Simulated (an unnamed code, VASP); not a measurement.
**One calculation of TePd, two programs**

The input INCAR:

```
SYSTEM = TePd
PREC = Accurate ; ENCUT = 500
EDIFF = 1E-6 ; ISMEAR = -1
SIGMA = 0.05 ; LREAL = .False.
LASPH = .True. ; NELM = 200
ALGO = Normal ; ISIF = 2
LWAVE = .False. ; LCHARG = .True.
LMAXMIX = 4 ; LDAU = .True.
LDAUTYPE = 2 ; LDAUL = 2 -1
LDAUU = 5 0 ; LDAUJ = 0 0
LDAUPRINT = 1 ; LELF = .True.
LVHAR = .True. ; NBANDS = 15
GGA_COMPAT = .False.
```

Contents of KPOINTS:

```
Automatic mesh
0
Gamma
  7 7 7
  0 0 0
```

Contents of POSCAR:

```
TePd
1.0
    3.6310931200      0.0000000000      0.0000000000
    0.0000000000      3.6310931200      0.0000000000
    0.0000000000      0.0000000000      3.6310931200
Pd Te
1 1
Direct
    0.0000000000      0.0000000000      0.0000000000
    0.5000000000      0.5000000000      0.5000000000
```

The input input.yaml:

```yaml
crystal:
  lattice:
    - [3.63109312, 0.0, 0.0]
    - [0.0, 3.63109312, 0.0]
    - [0.0, 0.0, 3.63109312]
  atoms:
    - { symbol: Pd, position: [0.0, 0.0, 0.0] }
    - { symbol: Te, position: [0.5, 0.5, 0.5] }
hamiltonian:
  xc: lda
  pseudopotentials: { kind: paw }
  hubbard: { sites: [{ species: Pd, l: d, u_eff: 5.0 }] }
kpoints:
  mp_grid: { grid: [7, 7, 7] }
scf:
  occupations: { method: fermi_dirac, width: 0.05 }
  n_extra_bands: 6
output:
  forces: true
  stress: true
  eigenvalues: true
  dos: { projected: true, de: 0.05, nscf_kmesh: { grid: [11, 11, 11] } }
```

Alike in both runs: functional LDA; k mesh 7 × 7 × 7; occupations fermi-dirac, width 0.05 eV; no spin polarisation; Hubbard terms Pd d U = 5.0 eV.

```csv
,VASP,unnamed code
version,VASP 6.6.1,unnamed code
potentials or method,"VASP PAW LDA potentials, release 64 (Pd, Te)",unnamed-code PAW
plane-wave cutoff (eV),500,420
valence electrons in the cell,16,34
task,single point,projected density of states
```

|  | VASP | unnamed code | unnamed code less VASP |
| --- | --- | --- | --- |
| gap on the k mesh at the Fermi level (eV) | none | none | - |
| pressure (GPa) | -17.7 | -16.0 | +1.74 |

LDA's correlation is that of Perdew and Zunger in VASP and of Perdew and Wang (1992) in the unnamed code. The programs project onto different local orbitals, so the same U acts differently, and such runs can settle in different states. A gap of «none» marks a metal or a gap that the smearing closes. VASP's potentials hold 16 valence electrons a cell and the unnamed code's 34, so a difference there can come from the potentials and not from the codes.

Neither program's run includes spin-orbit coupling.

Time and hardware:

- unnamed code: 3.4 s of wall time on 2 threads of an Intel Xeon Platinum 8259CL (Skylake/Cascade Lake), started by `dft run input.yaml --threads 2 --pin off --max-ram 5632MiB --backend cpu --events-out ev --progress --plain --runs-dir out`.

Each run was timed once on a shared host, so it is rough. A time includes anything else that the run computed. The unnamed code was a development build. These times show the scale of the cost.
